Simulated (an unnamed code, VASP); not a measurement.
One calculation of Sn3H, two programs

INCAR

```
SYSTEM = Sn3H
PREC     = Accurate       ! precision mode
ENCUT    = 600            ! plane-wave cutoff, eV
EDIFF    = 1E-7           ! SCF threshold, eV
ISMEAR   = 0              ! smearing method
SIGMA    = 0.1            ! smearing width, eV
LREAL    = .FALSE.        ! projectors in reciprocal space
LASPH    = .TRUE.         ! aspherical terms in the spheres
NELM     = 80             ! most SCF steps
ALGO     = Normal         ! electronic algorithm
ISIF     = 3              ! what is computed and relaxed
LWAVE    = .FALSE.        ! write WAVECAR
LCHARG   = .FALSE.        ! write CHGCAR
GGA      = PE             ! functional
IBRION   = 2              ! ionic algorithm
NSW      = 90             ! ionic steps
EDIFFG   = -0.04          ! ionic threshold
```

KPOINTS

```
Automatic mesh
0
G
  4 4 4
  0 0 0
```

The input POSCAR:

```
Sn3H
1.0
    0.0000000000      3.8231070000      3.8231070000
    3.8231070000      0.0000000000      3.8231070000
    3.8231070000      3.8231070000      0.0000000000
Sn H
3 1
Direct
    0.7500000000      0.7500000000      0.7500000000
    0.2500000000      0.2500000000      0.2500000000
    0.0000000000      0.0000000000      0.0000000000
    0.5000000000      0.5000000000      0.5000000000
```

Input for the unnamed code:

```yaml
crystal:
  lattice:
    - [0.0, 3.823107, 3.823107]
    - [3.823107, 0.0, 3.823107]
    - [3.823107, 3.823107, 0.0]
  atoms:
    - { symbol: Sn, position: [0.75, 0.75, 0.75] }
    - { symbol: Sn, position: [0.25, 0.25, 0.25] }
    - { symbol: Sn, position: [0.0, 0.0, 0.0] }
    - { symbol: H, position: [0.5, 0.5, 0.5] }
basis:
  ecutwfc: 420
kpoints:
  mp_grid: { grid: [4, 4, 4] }
hamiltonian:
  xc: pbe
scf:
  occupations: { method: gaussian, width: 0.1 }
  lower_state_search: "off"
output:
  forces: true
  stress: true
  eigenvalues: true
relax:
  adjacent_minimum: "off"
  f_tol: 0.04
  max_steps: 70
  cell: { stress_tol: 0.4 }
```

Alike in both runs: task relaxation of cell and atoms; functional PBE; k mesh 4 × 4 × 4; occupations gaussian, width 0.1 eV; no spin polarisation.

```csv
,VASP,unnamed code
version,VASP 6.6.1,unnamed code
potentials or method,"VASP PAW PBE potentials, release 64 (Sn_d, H), cutoff 600 eV","scalar-relativistic, plane waves, PAW"
valence electrons in the cell,43,43
```

```tsv
	VASP	unnamed code	unnamed code less VASP
gap on the k mesh at the Fermi level, each at its own relaxed structure (eV)	none	none	-
relaxed volume (Å³/atom)	23.34	23.29	-0.056
relaxed cell length with the largest relative difference (Å)	5.092	5.088	-0.0041
```

A gap of «none» marks a metal or a gap that the smearing closes.

Noted on VASP's run: the volume moved by over 15 %.

Run times:

|  | unnamed code | VASP |
| --- | --- | --- |
| wall time | 6.6 s | not given |
| run on | 1 thread | 1 core |
| processor | Arm Neoverse V2 | Intel Xeon Platinum 8488C (Sapphire Rapids) |
| launch command | `dft run input.yaml --threads 1 --pin off --max-ram 2560MiB --backend cpu --events-out ev --progress --plain --runs-dir out` | `mpirun -np 1 vasp_std > vasp.out` |

Each time is that of a single run on a host shared with other jobs, which can slow it. The unnamed code's time covers its whole relaxation, of 5 steps. The unnamed code was a development build. These times show the scale of the cost.
